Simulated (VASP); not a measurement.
Input of a VASP 6.6.1 run:

INCAR

```
ALGO = Normal
EDIFF = 1E-6
ENCUT = 520
GGA = PS
ISIF = 2
ISMEAR = 0
LASPH = T
LCHARG = F
LREAL = F
LWAVE = F
NBANDS = 24
NELM = 100
PREC = Accurate
SIGMA = 0.1
```

KPOINTS

```
k-points
0
Gamma
  15 15 8
```

The input POSCAR:

```
Ta2PN
1.0
    3.0452755306      0.0000000000      0.0000000000
   -1.5226377653      2.6372859711      0.0000000000
    0.0000000000      0.0000000000      6.3988830152
Ta P N
2 1 1
Direct
    0.6666666667      0.3333333333      0.7232725619
    0.6666666667      0.3333333333      0.2767274381
    0.0000000000      0.0000000000      0.0000000000
    0.3333333333      0.6666666667      0.5000000000
```

Potentials or basis: VASP PAW PBE potentials, release 64 (Ta_pv, P, N).

Launch:

```sh
$ cat potpaw_PBE.64/Ta_pv/POTCAR potpaw_PBE.64/P/POTCAR potpaw_PBE.64/N/POTCAR > POTCAR
$ mpirun -np 1 vasp_std > vasp.out
```

Question: Predict the band gap on the k mesh.

Answer: Zero (bands 16 and 17 overlap by 0.86 eV).

Question: Estimate the pressure.

Answer: 0.5 GPa.

Forces in eV/Å, atoms in the order of the input:
```
Ta   0.000  0.000  0.006
Ta   0.000  0.000 -0.006
P    0.000  0.000  0.000
N    0.000  0.000  0.000
```

Caveat: the PAW data sets were made with another functional, which shifts forces and pressure a little; spin-orbit coupling is left out, which moves the levels of the heavy elements.

Run time: the PBEsol single point behind this (4 atoms in its input) needed 46 s on one MPI rank of Intel Xeon 6975P-C (Granite Rapids). The host was shared with other jobs, which can slow a run.
